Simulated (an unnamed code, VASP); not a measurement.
**Two plane-wave programs on MgO**

Contents of POSCAR:

```
MgO
1.0
    3.4488252838      0.0000000000      0.0000000000
   -1.7244126419      2.9867703089      0.0000000000
    0.0000000000      0.0000000000      4.1430416099
Mg O
2 2
Direct
    0.3333333333      0.6666666667      0.2500000000
    0.6666666667      0.3333333333      0.7500000000
    0.6666666667      0.3333333333      0.2500000000
    0.3333333333      0.6666666667      0.7500000000
```

File INCAR.step1:

```
ALGO     = Normal         # electronic algorithm
EDIFF    = 1E-5           # SCF threshold, eV
ENCUT    = 920            # plane-wave cutoff, eV
GGA      = PE             # functional
GGA_COMPAT= F            
ISMEAR   = 0              # smearing method
LASPH    = T              # aspherical terms in the spheres
LCHARG   = F              # write CHGCAR
LREAL    = F              # projectors in reciprocal space
LWAVE    = T              # write WAVECAR
NBANDS   = 24             # bands
NELM     = 120            # most SCF steps
PREC     = Accurate       # precision mode
SIGMA    = 0.01           # smearing width, eV
```

Contents of INCAR.step2:

```
ALGO     = Normal         # electronic algorithm
EDIFF    = 1E-6           # SCF threshold, eV
ENCUT    = 920            # plane-wave cutoff, eV
GGA_COMPAT= F            
ISIF     = 2              # what is computed and relaxed
ISMEAR   = 0              # smearing method
ISTART   = 1            
LASPH    = T              # aspherical terms in the spheres
LCHARG   = F              # write CHGCAR
LMIXTAU  = T            
LREAL    = F              # projectors in reciprocal space
LWAVE    = F              # write WAVECAR
METAGGA  = R2SCAN         # meta-GGA
NBANDS   = 24             # bands
NELM     = 120            # most SCF steps
PREC     = Accurate       # precision mode
SIGMA    = 0.01           # smearing width, eV
```

KPOINTS

```
k-points
0
Gamma
  9 9 6
```

Input for the unnamed code:

```yaml
crystal:
  lattice:
    - [3.4488252838, 0.0, 0.0]
    - [-1.7244126419, 2.9867703089, 0.0]
    - [0.0, 0.0, 4.1430416099]
  atoms:
    - { symbol: Mg, position: [0.3333333333, 0.6666666667, 0.25] }
    - { symbol: Mg, position: [0.6666666667, 0.3333333333, 0.75] }
    - { symbol: O, position: [0.6666666667, 0.3333333333, 0.25] }
    - { symbol: O, position: [0.3333333333, 0.6666666667, 0.75] }
kpoints:
  mp_grid: { grid: [9, 9, 6] }
hamiltonian:
  xc: r2scan
scf:
  occupations: { method: fixed }
  n_extra_bands: 5
output:
  forces: true
  stress: true
  eigenvalues: true
```

Alike in both runs: task single point; functional r2SCAN; k mesh 9 × 9 × 6; no spin polarisation.

|  | VASP | unnamed code |
| --- | --- | --- |
| version | VASP 6.6.1 | unnamed code |
| potentials or method | VASP PAW PBE potentials, release 64 (Mg_sv, O) | plane waves, PAW |
| plane-wave cutoff (eV) | 920 | 500 |
| occupations | gaussian, width 0.01 eV | fixed |
| valence electrons in the cell | 32 | 32 |

```csv
,VASP,unnamed code,unnamed code less VASP
gap on the k mesh at the Fermi level (eV),4.26,4.26,-0.003
pressure (GPa),5.1,4.5,-0.61
"traceless stress, the component that is largest in VASP (GPa)",0.23,0.19,-0.039
```

VASP's potentials were made for PBE, not for r2SCAN.

How long it took:

|  | unnamed code | VASP |
| --- | --- | --- |
| wall time | 3.2 s | not given |
| run on | 2 threads | 1 core |
| processor | Arm Neoverse V1 | Intel Xeon Platinum 8488C (Sapphire Rapids) |
| launch command | `dft run input.yaml --threads 2 --pin off --max-ram 2764MiB --backend cpu --events-out ev --progress --plain --runs-dir out` | `mpirun -np 1 vasp_std > vasp.out` |

Each run was timed once on a shared host, so it is rough. A time includes anything else that the run computed. The unnamed code was a development build. These times show the scale of the cost.
